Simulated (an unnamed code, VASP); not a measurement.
## Two plane-wave programs on Nb2SnTe3

Contents of INCAR:

```
SYSTEM = Nb2SnTe3
ALGO = Normal
EDIFF = 1E-7
ENCUT = 520
GGA = PE
ISIF = 2
ISMEAR = 0
LASPH = .True.
LCHARG = .False.
LREAL = .False.
LWAVE = .False.
NBANDS = 38
NELM = 100
PREC = Accurate
SIGMA = 0.1
```

Contents of KPOINTS:

```
k-points
0
Gamma
  4 4 4
  0 0 0
```

Contents of POSCAR:

```
Nb2SnTe3
1.0
    3.0525703800     -5.1147802500      0.0000000000
    3.0525703800      5.1147802500      0.0000000000
    0.0000000000      0.0000000000      4.7940070600
Nb Sn Te
2 1 3
Direct
    0.0000000000      0.5000000000      0.5000000000
    0.5000000000      0.0000000000      0.5000000000
    0.5000000000      0.5000000000      0.0000000000
    0.1601293000      0.8398707000      0.0000000000
    0.8398707000      0.1601293000      0.0000000000
    0.0000000000      0.0000000000      0.5000000000
```

Input for the unnamed code:

```yaml
crystal:
  lattice:
    - [3.05257038, -5.11478025, 0.0]
    - [3.05257038, 5.11478025, 0.0]
    - [0.0, 0.0, 4.79400706]
  atoms:
    - { symbol: Nb, position: [0.0, 0.5, 0.5] }
    - { symbol: Nb, position: [0.5, 0.0, 0.5] }
    - { symbol: Sn, position: [0.5, 0.5, 0.0] }
    - { symbol: Te, position: [0.1601293, 0.8398707, 0.0] }
    - { symbol: Te, position: [0.8398707, 0.1601293, 0.0] }
    - { symbol: Te, position: [0.0, 0.0, 0.5] }
basis:
  ecutwfc: 420
kpoints:
  mp_grid: { grid: [4, 4, 4] }
hamiltonian:
  xc: pbe
scf:
  occupations: { method: gaussian, width: 0.1 }
  lower_state_search: "off"
output:
  forces: true
  stress: true
  eigenvalues: true
```

Change from the starting cell: species swapped into the CeGa2Cu3 type (Cmmm, No. 65).

Alike in both runs: task single point; functional PBE; k mesh 4 × 4 × 4; occupations gaussian, width 0.1 eV; no spin polarisation.

|  | VASP | unnamed code |
| --- | --- | --- |
| version | VASP 6.6.1 | unnamed code |
| potentials or method | VASP PAW PBE potentials, release 64 (Nb_sv, Sn_d, Te) | scalar-relativistic, plane waves, PAW |
| plane-wave cutoff (eV) | 520 | 420 |
| valence electrons in the cell | 58 | 88 |

VASP gave:

```
gap on the k mesh at the Fermi level (eV)                     : none
pressure (GPa)                                                : 3.0
traceless stress, the component that is largest in VASP (GPa) : -9.44
rms of the force components (eV/Å)                            : 0.846
```

Task: What did the unnamed code give for the same quantities?

Result: gap on the k mesh at the Fermi level (eV): none; pressure (GPa): 3.1; traceless stress, the component that is largest in VASP (GPa): -9.43; rms of the force components (eV/Å): 0.845.

Atom by atom the forces differ by 0.001 eV/Å (rms over components). A gap of «none» marks a metal or a gap that the smearing closes. VASP's potentials hold 58 valence electrons a cell and the unnamed code's 88, so a difference there can come from the potentials and not from the codes.

Neither program's run includes spin-orbit coupling.

Time and hardware:

- unnamed code: 11 s of wall time on 1 thread of an Arm Neoverse V1, started by `dft run input.yaml --threads 1 --pin off --max-ram 2560MiB --backend cpu --events-out ev --progress --plain --runs-dir out`.

Each time is that of a single run on a host shared with other jobs, which can slow it. A time includes anything else that the run computed. The unnamed code was a development build. These times show the scale of the cost.
